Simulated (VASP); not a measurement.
Set up this calculation in VASP 6.6.1, as the native input.

| Property | Result |
| --- | --- |
| Task | single point |
| Functional | PBEsol |
| Potentials or basis | VASP PAW PBE potentials, release 64 (Ba_sv, Te) |
| Cutoff | 520 eV |
| k mesh | 10 × 10 × 10 |
| Occupations | fermi-dirac, width 0.05 eV |
| Spin | no spin polarisation |
| Dipole correction | no |
| Further INCAR settings | ALGO = Normal; EDIFF = 1e-06; NBANDS = 15 |

The structure of BaTe lies in POSCAR:

```
BaTe
1.0
    0.0000000000      3.4713739228      3.4713739228
    3.4713739228      0.0000000000      3.4713739228
    3.4713739228      3.4713739228      0.0000000000
Ba Te
1 1
Direct
    0.0000000000      0.0000000000      0.0000000000
    0.5000000000      0.5000000000      0.5000000000
```

One way to write it, as run:

INCAR

```
SYSTEM = BaTe
ALGO = Normal ; EDIFF = 1E-6
ENCUT = 520 ; GGA = PS
ISIF = 2 ; ISMEAR = -1
LASPH = .True. ; LCHARG = .True.
LELF = .True. ; LREAL = .False.
LVHAR = .True. ; LWAVE = .False.
NBANDS = 15 ; NELM = 80
PREC = Accurate ; SIGMA = 0.05
```

KPOINTS

```
k-points
0
Gamma
  10 10 10
  0 0 0
```

Potentials or basis: VASP PAW PBE potentials, release 64 (Ba_sv, Te).

Command:

```console
$ cat potpaw_PBE.64/Ba_sv/POTCAR potpaw_PBE.64/Te/POTCAR > POTCAR
$ mpirun -np 1 vasp_std > vasp.out
```

Results of the run:

| Property | Result |
| --- | --- |
| Pressure | 0.4 GPa |
| Band gap on the k mesh | 1.37 eV (least direct gap 1.76 eV) |

Caveat: the PAW data sets were made with another functional, which shifts forces and pressure a little; spin-orbit coupling is left out, which moves the levels of the heavy elements.

Run time: 31 s on 1 thread of Intel(R) Xeon(R) 6975P-C (Granite Rapids) (shared host), peak memory 0.26 GiB.
